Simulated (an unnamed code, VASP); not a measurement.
## One calculation of Ta2Sn, two programs

```
Ta Sn
1.0
     4.79146    0.00000    0.00000
    -2.39573    4.14953    0.00000
     0.00000    0.00000    2.92616
Ta Sn
2 1
Direct
  0.33333 0.66667 0.35167
  0.66667 0.33333 0.64833
  0.00000 0.00000 0.00000
```

Change from the starting cell: species swapped into the TmCd2 type (P-3m1, No. 164).

Alike in both runs: functional PBE; k mesh 6 × 6 × 6; occupations gaussian, width 0.1 eV; no spin polarisation.

The unnamed code relaxed the structure, and its values are those at the end. VASP's run is a single point on that final structure, the one shown.

|  | VASP | unnamed code |
| --- | --- | --- |
| version | VASP 6.6.1 | unnamed code |
| potentials or method | VASP PAW PBE potentials, release 64 (Ta_pv, Sn_d) | scalar-relativistic, plane waves, PAW |
| plane-wave cutoff (eV) | 520 | 420 |
| valence electrons in the cell | 36 | 40 |

VASP gave:

- gap on the k mesh at the Fermi level (eV): none
- pressure (GPa): 0.0
- rms of the force components (eV/Å): 0.006

Question: Estimate the unnamed code's values.

Answer: gap on the k mesh at the Fermi level (eV): none; pressure (GPa): 0.0; rms of the force components (eV/Å): 0.010.

A gap of «none» marks a metal or a gap that the smearing closes. VASP's potentials hold 36 valence electrons a cell and the unnamed code's 40, so a difference there can come from the potentials and not from the codes.

Neither program's run includes spin-orbit coupling.

Cost of the runs:

|  | unnamed code | VASP |
| --- | --- | --- |
| wall time | 32 s | not given |
| run on | 1 thread | 1 core |
| processor | Intel Xeon at 2.5 GHz (Skylake/Cascade Lake) | Intel Xeon 6975P-C (Granite Rapids) |
| launch command | `dft run input.yaml --threads 1 --pin off --max-ram 2560MiB --backend cpu --events-out ev --progress --plain --runs-dir out` | `mpirun -np 1 vasp_std > vasp.out` |

Each run was timed once on a host shared with other jobs, which can slow it. The unnamed code's time covers its whole relaxation, of 6 steps. The unnamed code was a development build. These times show the scale of the cost.
